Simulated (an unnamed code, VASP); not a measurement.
# Two plane-wave programs on VH2

```xyz
6
Lattice="2.0821 2.0821 0.0000 -2.0821 2.0821 0.0000 0.1767 0.1767 4.1642" Properties=species:S:1:pos:R:3 pbc="T T T"
V     0.0000    0.0000    0.0000
V     0.0883    2.1704    2.0821
H    -0.9373    1.1448    3.1256
H     1.2023    1.2023    3.1207
H     1.0565    1.0565    1.0435
H    -0.9681    1.1139    1.0386
```

Change from the starting cell: shear of c along a, cell held, atoms relaxed: +6.0 %.

Alike in both runs: functional PBEsol; k mesh 12 × 12 × 8; occupations gaussian, width 0.1 eV; no spin polarisation.

The unnamed code relaxed the structure, and its values are those at the end. VASP's run is a single point on that final structure, the one shown.

|  | VASP | unnamed code |
| --- | --- | --- |
| version | VASP 6.6.1 | unnamed code |
| potentials or method | VASP PAW PBE potentials, release 64 (V_sv, H) | scalar-relativistic, plane waves, PAW |
| plane-wave cutoff (eV) | 520 | 420 |
| valence electrons in the cell | 30 | 30 |

```csv
,VASP,unnamed code,unnamed code less VASP
gap on the k mesh at the Fermi level (eV),none,none,-
pressure (GPa),0.4,0.1,-0.23
```

VASP's potentials were made for PBE, not for PBEsol. A gap of «none» marks a metal or a gap that the smearing closes. With one functional, cell and mesh, what is left measures potentials, basis and numerics. The unnamed code's warnings: stress scf threshold loose.

Run times:

- unnamed code: 20 s of wall time on 1 thread of an Intel Xeon 6975P-C (Granite Rapids), started by `dft run input.yaml --threads 1 --pin off --max-ram 2560MiB --backend cpu --events-out ev --progress --plain --runs-dir out`.

Each run was timed once on a host shared with other jobs, which can slow it. The unnamed code's time covers its whole relaxation, of 3 steps. The unnamed code was a development build. These times show the scale of the cost.
